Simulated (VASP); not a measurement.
A run of VASP 6.6.1:

INCAR

```
ALGO = Normal
DIPOL = 0.5 0.5 0.649
EDIFF = 1E-6
ENCUT = 520
GGA = PE
GGA_COMPAT = False
IDIPOL = 3
ISIF = 2
ISMEAR = 1
LASPH = True
LCHARG = False
LDIPOL = True
LREAL = False
LWAVE = False
NBANDS = 16
NELM = 120
NELMDL = -8
PREC = Accurate
SIGMA = 0.1
```

File KPOINTS:

```
k-points
0
Gamma
  12 12 1
```

The input POSCAR:

```
CoSi2
1.0
    3.9524619625      0.0000000000      0.0000000000
   -1.9762309813      3.4229324670      0.0000000000
    0.0000000000      0.0000000000     19.6396807470
Si Co
2 1
Direct
    0.6666666667      0.3333333333      0.6209555047
    0.0000000000      1.0000000000      0.6739652099
    0.3333333333      0.6666666667      0.6510184875
```

Potentials or basis: VASP PAW PBE potentials, release 64 (Si, Co).

The run is started by

```sh
$ cat potpaw_PBE.64/Si/POTCAR potpaw_PBE.64/Co/POTCAR > POTCAR
$ mpirun -np 1 vasp_std > vasp.out
```

Hardware: 1 thread of Intel Xeon 8481C, on a shared host.

Task: How long does it take, and how much memory?

Result: Wall time 2.6 min on 1 thread of Intel Xeon 8481C, on a shared host, peak memory 0.37 GiB. Counts: scf iterations 28, k points 19.
